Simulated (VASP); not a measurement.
# Cu (Cmcm) in VASP: single point with PBEsol

Aim: the single point of Cu with PBEsol.

Everything below comes from runs of VASP 6.6.1. Logs are shortened: lines on timing, memory, paths and dates and some standing lists are left out, and cuts for length are marked.

**1. The cell of the first run**

Symmetry: Cmcm, No. 63, orthorhombic system. Conventional cell: a = 2.430 Å, b = 7.920 Å, c = 2.745 Å, α = 90.00°, β = 90.00°, γ = 90.00°. Within 3.2 Å of Cu (site symmetry m2m) lie 10 Cu at 2.43 to 2.75 Å.

**2. Single point, PBEsol (strain +0.1125 x Voigt [0, 0, 1, 0, 0, 0])**

File INCAR:

```
PREC = Accurate ; ENCUT = 520
EDIFF = 1E-7 ; ISMEAR = 0
SIGMA = 0.15 ; LREAL = F
LASPH = T ; NELM = 60
ALGO = Fast ; ISIF = 2
LWAVE = F ; LCHARG = T
GGA = PS ; LELF = T
LVHAR = T ; NBANDS = 18
```

File KPOINTS:

```
Automatic mesh
0
Gamma
  26 26 24
```

File POSCAR:

```
Cu
1.0
    1.2147975457     -3.9598457492      0.0000000000
    1.2147975457      3.9598457492      0.0000000000
    0.0000000000      0.0000000000      2.7453218758
Cu
2
Direct
    0.1338530444      0.8661469556      0.2500000000
    0.8661469556      0.1338530444      0.7500000000
```

Potentials or basis: VASP PAW PBE potentials, release 64 (Cu).

On the command line:

```console
$ cat potpaw_PBE.64/Cu/POTCAR > POTCAR
$ mpirun -np 1 vasp_std > vasp.out
```

OUTCAR:

```text
PREC = Accurate
   ENCUT = 520
   EDIFF = 1E-7
   ISMEAR = 0
   LREAL = F
   LASPH = T
   NELM = 60
   ISIF = 2
   GGA = PS

 ion  position               nearest neighbor table
   1  0.134  0.866  0.250-   2 2.53   2 2.53   2 2.60   2 2.60   2 2.60   2 2.60
   2  0.866  0.134  0.750-   1 2.53   1 2.53   1 2.60   1 2.60   1 2.60   1 2.60

  LATTYP: Found a base centered orthorhombic cell.
 ALAT       =     2.4295950914
 B/A-ratio  =     3.2596754605
 C/A-ratio  =     1.1299503714

  Lattice vectors:

 A1 = (   1.2147975457,  -3.9598457492,   0.0000000000)
 A2 = (   1.2147975457,   3.9598457492,   0.0000000000)
 A3 = (   0.0000000000,   0.0000000000,   2.7453218758)

Analysis of symmetry for initial positions (statically):
=====================================================================
 Subroutine PRICEL returns:
 Original cell was already a primitive cell.

 Routine SETGRP: Setting up the symmetry group for a
 base centered orthorhombic supercell.

 Subroutine GETGRP returns: Found  8 space group operations
 (whereof  4 operations were pure point group operations)
 out of a pool of  8 trial point group operations.

The static configuration has the point symmetry C_2h.
 The point group associated with its full space group is D_2h.

Analysis of symmetry for dynamics (positions and initial velocities):
=====================================================================
 Subroutine PRICEL returns:
 Original cell was already a primitive cell.

 Routine SETGRP: Setting up the symmetry group for a
 base centered orthorhombic supercell.

 Subroutine GETGRP returns: Found  8 space group operations
 (whereof  4 operations were pure point group operations)
 out of a pool of  8 trial point group operations.

The dynamic configuration has the point symmetry C_2h.
 The point group associated with its full space group is D_2h.

 Subroutine INISYM returns: Found  8 space group operations
 (whereof  4 operations are pure point group operations),
 and found     1 'primitive' translations

----------------------------------------------------------------------------------------

                                     Primitive cell

  volume of cell :      26.4123

  direct lattice vectors                    reciprocal lattice vectors
     1.214797546 -3.959845749  0.000000000     0.411591217 -0.126267545  0.000000000
     1.214797546  3.959845749  0.000000000     0.411591217  0.126267545  0.000000000
     0.000000000  0.000000000  2.745321876     0.000000000  0.000000000  0.364256013

  length of vectors
     4.141993655  4.141993655  2.745321876     0.430523893  0.430523893  0.364256013

  position of ions in fractional coordinates (direct lattice)
     0.133853044  0.866146956  0.250000000
     0.866146956  0.133853044  0.750000000

  ion indices of the primitive-cell ions
   primitive index   ion index
                 1           1
                 2           2

----------------------------------------------------------------------------------------

 KPOINTS: Automatic mesh

Automatic generation of k-mesh.
 Grid dimensions read from file:
 generate k-points for:   26   26   24

 Generating k-lattice:

  Cartesian coordinates                     Fractional coordinates (reciprocal lattice)
     0.015830431 -0.004856444  0.000000000     0.038461538  0.000000000  0.000000000
     0.015830431  0.004856444  0.000000000     0.000000000  0.038461538  0.000000000
     0.000000000  0.000000000  0.015177334     0.000000000  0.000000000  0.041666667

  Length of vectors
     0.016558611  0.016558611  0.015177334

  Shift w.r.t. Gamma in fractional coordinates (k-lattice)
     0.000000000  0.000000000  0.000000000

 Subroutine IBZKPT returns following result:
 ===========================================

 Found   2379 irreducible k-points:

 Following reciprocal coordinates:
            Coordinates               Weight
  0.000000  0.000000  0.000000      1.000000
  0.038462  0.000000  0.000000      4.000000
  0.076923  0.000000  0.000000      4.000000
  0.115385  0.000000  0.000000      4.000000
  0.153846  0.000000  0.000000      4.000000
  0.192308  0.000000  0.000000      4.000000
[... 16 lines left out ...]
  0.346154  0.038462  0.000000      4.000000
  0.384615  0.038462  0.000000      4.000000
 [... further k-points ...]
   k-points           NKPTS =   2379   k-points in BZ     NKDIM =   2379   number of bands    NBANDS=     18
   number of dos      NEDOS =    301   number of ions     NIONS =      2
   total plane-waves  NPLWV =  20480
   dimension x,y,z NGX =    32 NGY =   32 NGZ =   20
   dimension x,y,z NGXF=    64 NGYF=   64 NGZF=   40
   ions per type =               2
   NGX,Y,Z   is equivalent  to a cutoff of  12.84, 12.84, 12.11 a.u.
   NGXF,Y,Z  is equivalent  to a cutoff of  25.69, 25.69, 24.22 a.u.
 SYSTEM =  unknown system
   PREC   = accura    normal or accurate (medium, high low for compatibility)
   ISTART =      0    job   : 0-new  1-cont  2-samecut
   ICHARG =      2    charge: 1-file 2-atom 10-const
   ISPIN  =      1    spin polarized calculation?
   LNONCOLLINEAR =      F non collinear calculations
   LSORBIT =      F    spin-orbit coupling
   LASPH  =      T    aspherical Exc in radial PAW
   ENCUT  =  520.0 eV  38.22 Ry    6.18 a.u.   7.70  7.70  5.10*2*pi/ulx,y,z
   NELM   =     60;   NELMIN=  2; NELMDL= -5     # of ELM steps
   EDIFF  = 0.1E-06   stopping-criterion for ELM
   LREAL  =      F    real-space projection
   EDIFFG = 0.1E-05   stopping-criterion for IOM
   NSW    =      0    number of steps for IOM
   IBRION =     -1    ionic relax: 0-MD 1-quasi-New 2-CG
   NFREE  =      0    steps in history (QN), initial steepest desc. (CG)
   ISIF   =      2    stress and relaxation
   ISYM   =      2    0-nonsym 1-usesym 2-fastsym
   POTIM  = 0.5000    time-step for ionic-motion
   TEBEG  =    0.0;   TEEND  =   0.0 temperature during run
   PSTRESS=    0.0 pullay stress
   NELECT =      22.0000    total number of electrons
   NUPDOWN=      -1.0000    fix difference up-down
   EMIN   =  10.00;   EMAX   =-10.00  energy-range for DOS
   EFERMI =   0.00;   METHOD = LEGACY
   ISMEAR =     0;   SIGMA  =   0.15  broadening in eV -4-tet -1-fermi 0-gaus
   EFERMI_NEDOS =   21; number of points for ismear=-14 and -15
   IALGO  =     68    algorithm
   IMIX   =      4    mixing-type and parameters
     AMIX     =   0.40;   BMIX     =  1.00
     AMIX_MAG =   1.60;   BMIX_MAG =  1.00
  volume/ion in A,a.u.               =      13.21        89.12
  Fermi-wavevector in a.u.,A,eV,Ry     =   1.540330  2.910803 32.281428  2.372618
  Thomas-Fermi vector in A             =   2.646433
   LORBIT       =      0    0 simple, 1 ext, 2 COOP (PROOUT), +10 PAW based schemes
   GGA     = PS    functional components
   LHFCALC =     F    Hartree Fock is set to
   AEXX    =    0.0000 exact exchange contribution
   IVDW    =     0    specifies the selected vdW correction
   LEPSILON=     F    determine dielectric tensor
   LRPA    =     F    only Hartree local field effects (RPA)
 non-spin polarized calculation
 RMM-DIIS sequential band-by-band and
 Gauss-broadening in eV      SIGMA  =   0.15
  energy-cutoff  :      520.00
  volume of cell :       26.41
 maximum number of plane-waves:       732
   NGX = 15   NGY = 15   NGZ = 11

 number of electron      21.9999987 magnetization

 Free energy of the ion-electron system (eV)
  ---------------------------------------------------
  ext. energy  EPLUGINS =         0.00000000
  ---------------------------------------------------
  free energy    TOTEN  =        -8.13245923 eV

  energy without entropy =       -8.12513156  energy(sigma->0) =       -8.12879539

 E-fermi :   6.0479     XC(G=0): -12.2337

 val. band max:        6.0474857484   @ k =   0.3077   0.3077   0.1667
 cond. band min:       6.0480037380   @ k =   0.4615   0.0385   0.0833
 fundamental gap:      0.0005179896
 Fermi energy:         6.0479466614

 k-point     1 :       0.0000    0.0000    0.0000
  band No.  band energies     occupation
      1      -2.4765      2.00000
      2       1.7343      2.00000
      3       2.2249      2.00000
      4       2.6643      2.00000
      5       3.0078      2.00000
      6       3.9198      2.00000
[... 10 lines left out ...]
     17      26.1409      0.00000
     18      26.3119      0.00000

 k-point     2 :       0.0385    0.0000    0.0000
  band No.  band energies     occupation
      1      -2.4330      2.00000
      2       1.7527      2.00000
      3       2.2419      2.00000
      4       2.6810      2.00000
      5       3.0136      2.00000
      6       3.9144      2.00000
[... 10 lines left out ...]
     17      25.1673      0.00000
     18      26.3757      0.00000

 k-point     3 :       0.0769    0.0000    0.0000
  band No.  band energies     occupation
      1      -2.3030      2.00000
      2       1.8057      2.00000
      3       2.2926      2.00000
      4       2.7307      2.00000
      5       3.0305      2.00000
      6       3.8854      2.00000
[... 10 lines left out ...]
     17      23.8131      0.00000
     18      26.4829      0.00000

 k-point     4 :       0.1154    0.0000    0.0000
  band No.  band energies     occupation
      1      -2.0884      2.00000
      2       1.8867      2.00000
      3       2.3760      2.00000
      4       2.8121      2.00000
      5       3.0574      2.00000
      6       3.7510      2.00000
[... 375 lines left out ...]
      4       3.0451      2.00000
      5       3.2223      2.00000
      6       3.5679      2.00000
[... 10 lines left out ...]
     17      23.6894      0.00000
     18      27.7794      0.00000

 k-point    23 :       0.3462    0.0385    0.0000
  band No.  band energies     occupation
      1       0.9904      2.00000
      2       2.2017      2.00000
      3       2.7906      2.00000
      4       3.1328      2.00000
      5       3.2249      2.00000
      6       3.4775      2.00000
[... 10 lines left out ...]
     17      24.0207      0.00000
     18      26.3576      0.00000

 k-point    24 :       0.3846    0.0385    0.0000
  band No.  band energies     occupation
      1       1.3749      2.00000
      2       2.1262      2.00000
      3       2.8679      2.00000
      4       3.2238      2.00000
      5       3.2584      2.00000
      6       3.4052      2.00000
[... 10 lines left out ...]
     17      24.2486      0.00000
     18      25.0510      0.00000

 [... further k-points ...]

------------------------ aborting loop because EDIFF is reached ----------------------------------------

  FORCE on cell =-STRESS in cart. coord.  units (eV):
  Direction    XX          YY          ZZ          XY          YZ          ZX
  --------------------------------------------------------------------------------------
  -------------------------------------------------------------------------------------
  Total       -0.5745187     -1.8605431     -2.9276357      0.0000000      0.0000000      0.0000000
  in kB      -34.8505268   -112.8612528   -177.5915013      0.0000000      0.0000000      0.0000000
  external PRESSURE =    -108.4344270 kB  Pullay stress =       0.0000000 kB

 VOLUME and BASIS-vectors are now :
 -----------------------------------------------------------------------------
  energy-cutoff  :      520.00
  volume of cell :       26.41
      direct lattice vectors                 reciprocal lattice vectors
     1.214797546 -3.959845749  0.000000000     0.411591217 -0.126267545  0.000000000
     1.214797546  3.959845749  0.000000000     0.411591217  0.126267545  0.000000000
     0.000000000  0.000000000  2.745321876     0.000000000  0.000000000  0.364256013

 POSITION                                       TOTAL-FORCE (eV/Angst)
 -----------------------------------------------------------------------------------
      1.21480      2.89977      0.68633         0.000000     -0.091968      0.000000
      1.21480     -2.89977      2.05899         0.000000      0.091968     -0.000000
 -----------------------------------------------------------------------------------
    total drift:                                0.000000      0.000000      0.000000

  FREE ENERGIE OF THE ION-ELECTRON SYSTEM (eV)
  ---------------------------------------------------
  free  energy   TOTEN  =        -8.1324592263 eV

  energy  without entropy=       -8.1251315617  energy(sigma->0) =       -8.12879539
```

It took 13 min on 1 thread of AMD EPYC 9R45 (Zen 5), shared host; peak memory 0.91 GiB.

What came out:

* Free energy: -8.1325 eV
* Pressure: -10.8 GPa
* Largest force: 0.092 eV/Å
* Band gap on the k mesh: zero (bands 11 and 12 overlap by 5.21 eV)

Forces on the atoms (eV/Å):
```
Cu   0.000 -0.092  0.000
Cu   0.000  0.092  0.000
```

Levels at points of the mesh, in eV from the Fermi level:
```tsv
k point	band 7	band 8	band 9	band 10	band 11	band 12	band 13	band 14	band 15	band 16
(0.00, 0.00, 0.00)	-1.97	-1.75	-1.70	-1.56	-1.30	0.72	5.10	10.79	16.00	19.27
(0.50, 0.00, 0.00)	-2.33	-2.21	-2.06	-1.53	-0.12	1.64	3.21	7.22	13.59	16.12
(0.50, 0.50, 0.00)	-2.28	-2.27	-2.26	-1.80	-1.46	-1.37	13.74	14.31	14.61	15.81
(0.00, 0.00, 0.50)	-2.27	-2.27	-1.45	-1.45	-0.62	-0.62	7.53	7.53	8.78	8.78
(0.50, 0.00, 0.50)	-1.67	-1.67	-1.24	-1.24	3.36	3.36	6.80	6.80	8.98	8.98
(0.50, 0.50, 0.50)	-1.72	-1.72	-1.59	-1.59	-1.12	-1.12	2.57	2.57	17.67	17.67
```

Caveat: the cell differs from its parent crystal (strain +0.1125 x Voigt [0, 0, 1, 0, 0, 0]); the stress differs along the axes, from -18 to -3 GPa; the PAW data sets were made with another functional, which shifts forces and pressure a little.
